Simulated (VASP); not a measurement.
# SrTe (Fm-3m) in VASP: further runs

SrTe is run at these levels: PBE; tasks: single point.

Everything below comes from runs of VASP 6.6.1. Logs are shortened: lines on timing, memory, paths and dates and some standing lists are left out, and cuts for length are marked.

### Step 1. The cell of the first run

It takes space group Fm-3m (No. 225, cubic). Conventional cell: a = 6.719 Å, b = 6.719 Å, c = 6.719 Å, α = 90.00°, β = 90.00°, γ = 90.00°. Sr (site symmetry m-3m) has 6 Te at 3.36 Å within 4.4 Å. Te (site symmetry m-3m) has 6 Sr at 3.36 Å within 4.4 Å.

### Step 2. Single point, PBE

INCAR

```
ALGO     = Normal         # electronic algorithm
EDIFF    = 1E-6           # SCF threshold, eV
ENCUT    = 500            # plane-wave cutoff, eV
GGA      = PE             # functional
GGA_COMPAT= F            
ISIF     = 2              # what is computed and relaxed
ISMEAR   = 0              # smearing method
LASPH    = T              # aspherical terms in the spheres
LCHARG   = F              # write CHGCAR
LREAL    = F              # projectors in reciprocal space
LWAVE    = F              # write WAVECAR
NBANDS   = 15             # bands
NELM     = 120            # most SCF steps
PREC     = Accurate       # precision mode
SIGMA    = 0.02           # smearing width, eV
```

KPOINTS

```
k-points
0
Gamma
  8 8 8
```

POSCAR

```
SrTe
1.0
    0.0000000000      3.3596447241      3.3596447241
    3.3596447241      0.0000000000      3.3596447241
    3.3596447241      3.3596447241      0.0000000000
Sr Te
1 1
Direct
    0.0000000000      0.0000000000      0.0000000000
    0.5000000000      0.5000000000      0.5000000000
```

Potentials or basis: VASP PAW PBE potentials, release 64 (Sr_sv, Te).

Command:

```
$ cat potpaw_PBE.64/Sr_sv/POTCAR potpaw_PBE.64/Te/POTCAR > POTCAR
$ mpirun -np 1 vasp_std > vasp.out
```

OUTCAR:

```text
EDIFF = 1E-6
   ENCUT = 500
   GGA = PE
   ISIF = 2
   ISMEAR = 0
   LASPH = T
   LREAL = F
   NELM = 120
   PREC = Accurate

 ion  position               nearest neighbor table
   1  0.000  0.000  0.000-   2 3.36   2 3.36   2 3.36   2 3.36   2 3.36   2 3.36
   2  0.500  0.500  0.500-   1 3.36   1 3.36   1 3.36   1 3.36   1 3.36   1 3.36

  LATTYP: Found a face centered cubic cell.
 ALAT       =     6.7192894482

  Lattice vectors:

 A1 = (   0.0000000000,   3.3596447241,   3.3596447241)
 A2 = (   3.3596447241,   0.0000000000,   3.3596447241)
 A3 = (   3.3596447241,   3.3596447241,   0.0000000000)

Analysis of symmetry for initial positions (statically):
=====================================================================
 Subroutine PRICEL returns:
 Original cell was already a primitive cell.

 Routine SETGRP: Setting up the symmetry group for a
 face centered cubic supercell.

 Subroutine GETGRP returns: Found 48 space group operations
 (whereof 48 operations were pure point group operations)
 out of a pool of 48 trial point group operations.

The static configuration has the point symmetry O_h .

Analysis of symmetry for dynamics (positions and initial velocities):
=====================================================================
 Subroutine PRICEL returns:
 Original cell was already a primitive cell.

 Routine SETGRP: Setting up the symmetry group for a
 face centered cubic supercell.

 Subroutine GETGRP returns: Found 48 space group operations
 (whereof 48 operations were pure point group operations)
 out of a pool of 48 trial point group operations.

The dynamic configuration has the point symmetry O_h .

 Subroutine INISYM returns: Found 48 space group operations
 (whereof 48 operations are pure point group operations),
 and found     1 'primitive' translations

----------------------------------------------------------------------------------------

                                     Primitive cell

  volume of cell :      75.8420

  direct lattice vectors                    reciprocal lattice vectors
     0.000000000  3.359644724  3.359644724    -0.148825260  0.148825260  0.148825260
     3.359644724  0.000000000  3.359644724     0.148825260 -0.148825260  0.148825260
     3.359644724  3.359644724  0.000000000     0.148825260  0.148825260 -0.148825260

  length of vectors
     4.751255134  4.751255134  4.751255134     0.257772912  0.257772912  0.257772912

  position of ions in fractional coordinates (direct lattice)
     0.000000000  0.000000000  0.000000000
[... 83 lines left out ...]
   NFREE  =      0    steps in history (QN), initial steepest desc. (CG)
   ISIF   =      2    stress and relaxation
   ISYM   =      2    0-nonsym 1-usesym 2-fastsym
   POTIM  = 0.5000    time-step for ionic-motion
   TEBEG  =    0.0;   TEEND  =   0.0 temperature during run
   PSTRESS=    0.0 pullay stress
   NELECT =      16.0000    total number of electrons
   NUPDOWN=      -1.0000    fix difference up-down
   EMIN   =  10.00;   EMAX   =-10.00  energy-range for DOS
   EFERMI =   0.00;   METHOD = LEGACY
   ISMEAR =     0;   SIGMA  =   0.02  broadening in eV -4-tet -1-fermi 0-gaus
   EFERMI_NEDOS =   21; number of points for ismear=-14 and -15
   IALGO  =     38    algorithm
   IMIX   =      4    mixing-type and parameters
     AMIX     =   0.40;   BMIX     =  1.00
     AMIX_MAG =   1.60;   BMIX_MAG =  1.00
  volume/ion in A,a.u.               =      37.92       255.90
  Fermi-wavevector in a.u.,A,eV,Ry     =   0.974566  1.841664 12.922539  0.949780
  Thomas-Fermi vector in A             =   2.105037
   LORBIT       =      0    0 simple, 1 ext, 2 COOP (PROOUT), +10 PAW based schemes
   GGA     = PE    functional components
   LHFCALC =     F    Hartree Fock is set to
   AEXX    =    0.0000 exact exchange contribution
   IVDW    =     0    specifies the selected vdW correction
   LEPSILON=     F    determine dielectric tensor
   LRPA    =     F    only Hartree local field effects (RPA)
 non-spin polarized calculation
 Gauss-broadening in eV      SIGMA  =   0.02
  energy-cutoff  :      500.00
  volume of cell :       75.84
 maximum number of plane-waves:      1964
   NGX = 17   NGY = 17   NGZ = 17

 number of electron      16.0000000 magnetization

 Free energy of the ion-electron system (eV)
  ---------------------------------------------------
  ext. energy  EPLUGINS =         0.00000000
  ---------------------------------------------------
  free energy    TOTEN  =        -8.26871864 eV

  energy without entropy =       -8.26871864  energy(sigma->0) =       -8.26871864

 E-fermi :   2.7533     XC(G=0):  -8.4117

 val. band max:        2.6663507049   @ k =   0.0000   0.0000   0.0000
 cond. band min:       4.4273524242   @ k =   0.5000   0.5000   0.0000
 fundamental gap:      1.7610017193
 Fermi energy:         2.7532587525

 k-point     1 :       0.0000    0.0000    0.0000
  band No.  band energies     occupation
      1     -32.0826      2.00000
      2     -14.0672      2.00000
      3     -14.0672      2.00000
      4     -14.0672      2.00000
      5      -7.2324      2.00000
      6       2.6664      2.00000
      7       2.6664      2.00000
      8       2.6664      2.00000
      9       5.4044      0.00000
     10       5.9600      0.00000
     11       5.9600      0.00000
     12       5.9600      0.00000
     13       6.5794      0.00000
     14       6.5794      0.00000
[... 401 lines left out ...]
      2     -14.1569      2.00000
      3     -14.0966      2.00000
      4     -14.0815      2.00000
      5      -6.6777      2.00000
      6       0.3211      2.00000
      7       1.3506      2.00000
      8       1.6044      2.00000
      9       6.6302      0.00000
     10       6.8657      0.00000
     11       8.1338      0.00000
     12       8.3092      0.00000
     13       8.5219      0.00000
     14       9.2900      0.00000
     15      10.7318      0.00000

 [... further k-points ...]
[... 5 lines left out ...]
  --------------------------------------------------------------------------------------
  -------------------------------------------------------------------------------------
  Total        0.0334922      0.0334922      0.0334922      0.0000000     -0.0000000      0.0000000
  in kB        0.7075297      0.7075297      0.7075297      0.0000000     -0.0000000      0.0000000
  external PRESSURE =       0.7075297 kB  Pullay stress =       0.0000000 kB

 VOLUME and BASIS-vectors are now :
 -----------------------------------------------------------------------------
  energy-cutoff  :      500.00
  volume of cell :       75.84
      direct lattice vectors                 reciprocal lattice vectors
     0.000000000  3.359644724  3.359644724    -0.148825260  0.148825260  0.148825260
     3.359644724  0.000000000  3.359644724     0.148825260 -0.148825260  0.148825260
     3.359644724  3.359644724  0.000000000     0.148825260  0.148825260 -0.148825260

 POSITION                                       TOTAL-FORCE (eV/Angst)
 -----------------------------------------------------------------------------------
      0.00000      0.00000      0.00000        -0.000000     -0.000000     -0.000000
      3.35964      3.35964      3.35964         0.000000      0.000000      0.000000
 -----------------------------------------------------------------------------------
    total drift:                                0.000000      0.000000      0.000000

  FREE ENERGIE OF THE ION-ELECTRON SYSTEM (eV)
  ---------------------------------------------------
  free  energy   TOTEN  =        -8.2687186396 eV

  energy  without entropy=       -8.2687186396  energy(sigma->0) =       -8.26871864
```

stdout:

```text
POSCAR found type information on POSCAR SrTe
 POSCAR found :  2 types and       2 ions
 scaLAPACK will be used
 LDA part: xc-table for (Slater+PW92), standard interpolation
 POSCAR, INCAR and KPOINTS ok, starting setup
 FFT: planning ... GRIDC
 FFT: planning ... GRID_SOFT
 FFT: planning ... GRID
 WAVECAR not read
 entering main loop
```

Wall time 46 s (1 thread of Intel Xeon 8259CL, shared host); peak memory 0.19 GiB.

Results:

```
Free energy            : -8.2687 eV
Pressure               : 0.1 GPa
Band gap on the k mesh : 1.76 eV (least direct gap 2.48 eV)
```

Levels at points of the mesh, in eV from the valence-band top:
| k point | band 4 | band 5 | band 6 | band 7 | band 8 | band 9 | band 10 | band 11 | band 12 | band 13 |
| --- | --- | --- | --- | --- | --- | --- | --- | --- | --- | --- |
| (0.00, 0.00, 0.00) | -16.73 | -9.90 | 0.00 | 0.00 | 0.00 | 2.74 | 3.29 | 3.29 | 3.29 | 3.91 |
| (0.50, 0.00, 0.00) | -16.74 | -9.31 | -2.75 | -1.06 | -1.06 | 3.85 | 5.11 | 5.29 | 5.29 | 6.62 |
| (0.50, 0.50, 0.00) | -16.76 | -9.47 | -1.93 | -0.72 | -0.72 | 1.76 | 3.81 | 4.79 | 5.99 | 6.08 |

Caveat: spin-orbit coupling is left out, which moves the levels of the heavy elements.

### Step 3. Single point, PBE

INCAR

```
SYSTEM = SrTe
ALGO = Normal ; EDIFF = 1E-6
ENCUT = 500 ; GGA = PE
GGA_COMPAT = .FALSE. ; ISIF = 2
ISMEAR = 0 ; LASPH = .TRUE.
LCHARG = .FALSE. ; LREAL = .FALSE.
LWAVE = .FALSE. ; NBANDS = 15
NELM = 120 ; PREC = Accurate
SIGMA = 0.02
```

KPOINTS

```
k-points
0
G
  8 8 8
  0 0 0
```

POSCAR is that of step 2.

Potentials or basis: VASP PAW PBE potentials, release 64 (Sr_sv, Te).

Command:

```
$ cat potpaw_PBE.64/Sr_sv/POTCAR potpaw_PBE.64/Te/POTCAR > POTCAR
$ mpirun -np 1 vasp_std > vasp.out
```

OUTCAR:

```text
SYSTEM = SrTe
   EDIFF = 1E-6
   ENCUT = 500
   GGA = PE
   ISIF = 2
   ISMEAR = 0
   LASPH = .TRUE.
   LREAL = .FALSE.
   NELM = 120
   PREC = Accurate

 ion  position               nearest neighbor table
   1  0.000  0.000  0.000-   2 3.36   2 3.36   2 3.36   2 3.36   2 3.36   2 3.36
   2  0.500  0.500  0.500-   1 3.36   1 3.36   1 3.36   1 3.36   1 3.36   1 3.36

  LATTYP: Found a face centered cubic cell.
 ALAT       =     6.7192894482

  Lattice vectors:

[... 620 lines left out ...]

  FORCE on cell =-STRESS in cart. coord.  units (eV):
  Direction    XX          YY          ZZ          XY          YZ          ZX
  --------------------------------------------------------------------------------------
  -------------------------------------------------------------------------------------
  Total        0.0334922      0.0334922      0.0334922      0.0000000     -0.0000000      0.0000000
  in kB        0.7075297      0.7075297      0.7075297      0.0000000     -0.0000000      0.0000000
  external PRESSURE =       0.7075297 kB  Pullay stress =       0.0000000 kB

 VOLUME and BASIS-vectors are now :
 -----------------------------------------------------------------------------
  energy-cutoff  :      500.00
  volume of cell :       75.84
      direct lattice vectors                 reciprocal lattice vectors
     0.000000000  3.359644724  3.359644724    -0.148825260  0.148825260  0.148825260
     3.359644724  0.000000000  3.359644724     0.148825260 -0.148825260  0.148825260
     3.359644724  3.359644724  0.000000000     0.148825260  0.148825260 -0.148825260

 POSITION                                       TOTAL-FORCE (eV/Angst)
 -----------------------------------------------------------------------------------
      0.00000      0.00000      0.00000        -0.000000     -0.000000     -0.000000
      3.35964      3.35964      3.35964         0.000000      0.000000      0.000000
 -----------------------------------------------------------------------------------
    total drift:                                0.000000      0.000000      0.000000

  FREE ENERGIE OF THE ION-ELECTRON SYSTEM (eV)
  ---------------------------------------------------
  free  energy   TOTEN  =        -8.2687186396 eV

  energy  without entropy=       -8.2687186396  energy(sigma->0) =       -8.26871864
```

stdout:

```text
POSCAR found type information on POSCAR SrTe
 POSCAR found :  2 types and       2 ions
 scaLAPACK will be used
 LDA part: xc-table for (Slater+PW92), standard interpolation
 POSCAR, INCAR and KPOINTS ok, starting setup
 FFT: planning ... GRIDC
 FFT: planning ... GRID_SOFT
 FFT: planning ... GRID
 WAVECAR not read
 entering main loop
```

Wall time 42 s (1 thread of Intel Xeon 8259CL, shared host); peak memory 0.19 GiB.

What came out:

| Quantity | Value |
| --- | --- |
| Free energy | -8.2687 eV |
| Pressure | 0.1 GPa |
| Band gap on the k mesh | 1.76 eV (least direct gap 2.48 eV) |

Caveat: spin-orbit coupling is left out, which moves the levels of the heavy elements. A k mesh can miss the band edges.
